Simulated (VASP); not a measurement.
# Li3Zn (Fm-3m) in VASP: single point with LDA

Aim: the single point of Li3Zn with LDA.

Everything below comes from runs of VASP 6.6.1. Logs are shortened: lines on timing, memory, paths and dates and some standing lists are left out, and cuts for length are marked.

**1. The cell of the first run**

Symmetry: Fm-3m, No. 225, cubic system. Conventional cell: a = 6.236 Å, b = 6.236 Å, c = 6.236 Å, α = 90.00°, β = 90.00°, γ = 90.00°. Li (site symmetry -43m) has 10 Li at 2.70 to 3.12 Å and 4 Zn at 2.70 Å within 3.6 Å. Within 3.6 Å of Li (site symmetry m-3m) lie 8 Li at 2.70 Å and 6 Zn at 3.12 Å. Zn (site symmetry m-3m) has 14 Li at 2.70 to 3.12 Å within 3.6 Å.

**2. Single point, LDA**

INCAR reads:

```
SYSTEM = Li3Zn
PREC = Accurate
ENCUT = 750
EDIFF = 1E-6
ISMEAR = 1
SIGMA = 0.01
LREAL = .FALSE.
LASPH = .TRUE.
NELM = 120
ALGO = Normal
ISIF = 2
LWAVE = .FALSE.
LCHARG = .TRUE.
GGA = CA
LELF = .TRUE.
LVHAR = .TRUE.
NBANDS = 18
GGA_COMPAT = .FALSE.
```

KPOINTS reads:

```
regular mesh
0
G
  6 6 6
  0 0 0
```

POSCAR reads:

```
Li3Zn
1.0
    0.0000000000      3.1180902563      3.1180902563
    3.1180902563      0.0000000000      3.1180902563
    3.1180902563      3.1180902563      0.0000000000
Li Zn
3 1
Direct
    0.2500000000      0.2500000000      0.2500000000
    0.7500000000      0.7500000000      0.7500000000
    0.5000000000      0.5000000000      0.5000000000
    0.0000000000      0.0000000000      0.0000000000
```

Potentials or basis: VASP PAW LDA potentials, release 64 (Li_sv, Zn).

Launch:

```console
> cat potpaw_LDA.64/Li_sv/POTCAR potpaw_LDA.64/Zn/POTCAR > POTCAR
> mpirun -np 1 vasp_std > vasp.out
```

OUTCAR:

```text
SYSTEM = Li3Zn
   PREC = Accurate
   ENCUT = 750
   EDIFF = 1E-6
   ISMEAR = 1
   LREAL = .FALSE.
   LASPH = .TRUE.
   NELM = 120
   ISIF = 2
   GGA = CA

 ion  position               nearest neighbor table
   1  0.250  0.250  0.250-   4 2.70   4 2.70   4 2.70   4 2.70
   2  0.750  0.750  0.750-   4 2.70   4 2.70   4 2.70   4 2.70
   3  0.500  0.500  0.500-
   4  0.000  0.000  0.000-   2 2.70   2 2.70   1 2.70   1 2.70   2 2.70   1 2.70   2 2.70   1 2.70

  LATTYP: Found a face centered cubic cell.
 ALAT       =     6.2361805126

  Lattice vectors:

 A1 = (   0.0000000000,   3.1180902563,   3.1180902563)
 A2 = (   3.1180902563,   0.0000000000,   3.1180902563)
 A3 = (   3.1180902563,   3.1180902563,   0.0000000000)

Analysis of symmetry for initial positions (statically):
=====================================================================
 Subroutine PRICEL returns:
 Original cell was already a primitive cell.

 Routine SETGRP: Setting up the symmetry group for a
 face centered cubic supercell.

 Subroutine GETGRP returns: Found 48 space group operations
 (whereof 48 operations were pure point group operations)
 out of a pool of 48 trial point group operations.

The static configuration has the point symmetry O_h .

Analysis of symmetry for dynamics (positions and initial velocities):
=====================================================================
 Subroutine PRICEL returns:
 Original cell was already a primitive cell.

 Routine SETGRP: Setting up the symmetry group for a
 face centered cubic supercell.

 Subroutine GETGRP returns: Found 48 space group operations
 (whereof 48 operations were pure point group operations)
 out of a pool of 48 trial point group operations.

The dynamic configuration has the point symmetry O_h .

 Subroutine INISYM returns: Found 48 space group operations
 (whereof 48 operations are pure point group operations),
 and found     1 'primitive' translations

----------------------------------------------------------------------------------------

                                     Primitive cell

  volume of cell :      60.6312

  direct lattice vectors                    reciprocal lattice vectors
     0.000000000  3.118090256  3.118090256    -0.160354563  0.160354563  0.160354563
     3.118090256  0.000000000  3.118090256     0.160354563 -0.160354563  0.160354563
     3.118090256  3.118090256  0.000000000     0.160354563  0.160354563 -0.160354563

  length of vectors
     4.409645529  4.409645529  4.409645529     0.277742250  0.277742250  0.277742250

[... 76 lines left out ...]
   LREAL  =      F    real-space projection
   EDIFFG = 0.1E-04   stopping-criterion for IOM
   NSW    =      0    number of steps for IOM
   IBRION =     -1    ionic relax: 0-MD 1-quasi-New 2-CG
   NFREE  =      0    steps in history (QN), initial steepest desc. (CG)
   ISIF   =      2    stress and relaxation
   ISYM   =      2    0-nonsym 1-usesym 2-fastsym
   POTIM  = 0.5000    time-step for ionic-motion
   TEBEG  =    0.0;   TEEND  =   0.0 temperature during run
   PSTRESS=    0.0 pullay stress
   NELECT =      21.0000    total number of electrons
   NUPDOWN=      -1.0000    fix difference up-down
   EMIN   =  10.00;   EMAX   =-10.00  energy-range for DOS
   EFERMI =   0.00;   METHOD = LEGACY
   ISMEAR =     1;   SIGMA  =   0.01  broadening in eV -4-tet -1-fermi 0-gaus
   EFERMI_NEDOS =   21; number of points for ismear=-14 and -15
   IALGO  =     38    algorithm
   IMIX   =      4    mixing-type and parameters
     AMIX     =   0.40;   BMIX     =  1.00
     AMIX_MAG =   1.60;   BMIX_MAG =  1.00
  volume/ion in A,a.u.               =      15.16       102.29
  Fermi-wavevector in a.u.,A,eV,Ry     =   1.149695  2.172608 17.984157  1.321798
  Thomas-Fermi vector in A             =   2.286363
   LORBIT       =      0    0 simple, 1 ext, 2 COOP (PROOUT), +10 PAW based schemes
   GGA     = CA    functional components
   LHFCALC =     F    Hartree Fock is set to
   AEXX    =    0.0000 exact exchange contribution
   IVDW    =     0    specifies the selected vdW correction
   LEPSILON=     F    determine dielectric tensor
   LRPA    =     F    only Hartree local field effects (RPA)
 non-spin polarized calculation
 Methfessel and Paxton  Order N= 1 SIGMA  =   0.01
  energy-cutoff  :      750.00
  volume of cell :       60.63
 maximum number of plane-waves:      2838
   NGX = 19   NGY = 19   NGZ = 19

 number of electron      21.0000000 magnetization

 Free energy of the ion-electron system (eV)
  ---------------------------------------------------
  ext. energy  EPLUGINS =         0.00000000
  ---------------------------------------------------
  free energy    TOTEN  =        -8.40347028 eV

  energy without entropy =       -8.40287823  energy(sigma->0) =       -8.40327293

 E-fermi :   1.6120     XC(G=0):  -8.9533

 val. band max:        1.6115847435   @ k =   0.5000   0.3333   0.0000
 cond. band min:       1.6138937355   @ k =  -0.3333   0.3333   0.1667
 fundamental gap:      0.0023089920
 Fermi energy:         1.6119817706

 k-point     1 :       0.0000    0.0000    0.0000
  band No.  band energies     occupation
      1     -43.6602      2.00000
      2     -43.2823      2.00000
      3     -43.2679      2.00000
      4      -5.5106      2.00000
      5      -5.5106      2.00000
      6      -5.5106      2.00000
[... 313 lines left out ...]
      5      -5.4920      2.00000
      6      -5.4592      2.00000
[... 10 lines left out ...]
     17      12.0314      0.00000
     18      12.2938      0.00000

------------------------ aborting loop because EDIFF is reached ----------------------------------------

  FORCE on cell =-STRESS in cart. coord.  units (eV):
  Direction    XX          YY          ZZ          XY          YZ          ZX
  --------------------------------------------------------------------------------------
  -------------------------------------------------------------------------------------
  Total       -0.2567958     -0.2567958     -0.2567958      0.0000000     -0.0000000     -0.0000000
  in kB       -6.7858220     -6.7858220     -6.7858220      0.0000000     -0.0000000     -0.0000000
  external PRESSURE =      -6.7858220 kB  Pullay stress =       0.0000000 kB

 VOLUME and BASIS-vectors are now :
 -----------------------------------------------------------------------------
  energy-cutoff  :      750.00
  volume of cell :       60.63
      direct lattice vectors                 reciprocal lattice vectors
     0.000000000  3.118090256  3.118090256    -0.160354563  0.160354563  0.160354563
     3.118090256  0.000000000  3.118090256     0.160354563 -0.160354563  0.160354563
     3.118090256  3.118090256  0.000000000     0.160354563  0.160354563 -0.160354563

 POSITION                                       TOTAL-FORCE (eV/Angst)
 -----------------------------------------------------------------------------------
      1.55905      1.55905      1.55905         0.000000     -0.000000     -0.000000
      4.67714      4.67714      4.67714        -0.000000      0.000000      0.000000
      3.11809      3.11809      3.11809         0.000000     -0.000000     -0.000000
      0.00000      0.00000      0.00000         0.000000     -0.000000     -0.000000
 -----------------------------------------------------------------------------------
    total drift:                               -0.000000      0.000000      0.000000

  FREE ENERGIE OF THE ION-ELECTRON SYSTEM (eV)
  ---------------------------------------------------
  free  energy   TOTEN  =        -8.4034702801 eV

  energy  without entropy=       -8.4028782278  energy(sigma->0) =       -8.40327293
```

Wall time 29 s (1 thread of Intel Xeon 8481C, shared host); peak memory 0.2 GiB.

What came out:

```
Free energy            : -8.4035 eV
Pressure               : -0.7 GPa
Band gap on the k mesh : zero (an odd number of electrons rules out a gap without spin polarisation)
```

Levels at points of the mesh, in eV from the Fermi level:
| k point | band 8 | band 9 | band 10 | band 11 | band 12 | band 13 |
| --- | --- | --- | --- | --- | --- | --- |
| (0.00, 0.00, 0.00) | -7.06 | -5.91 | 3.26 | 3.26 | 3.26 | 4.19 |
| (0.50, 0.00, 0.00) | -7.05 | -4.46 | -2.35 | 2.24 | 2.24 | 3.19 |
| (0.50, 0.50, 0.00) | -7.04 | -3.81 | -1.67 | -0.34 | -0.34 | 2.55 |
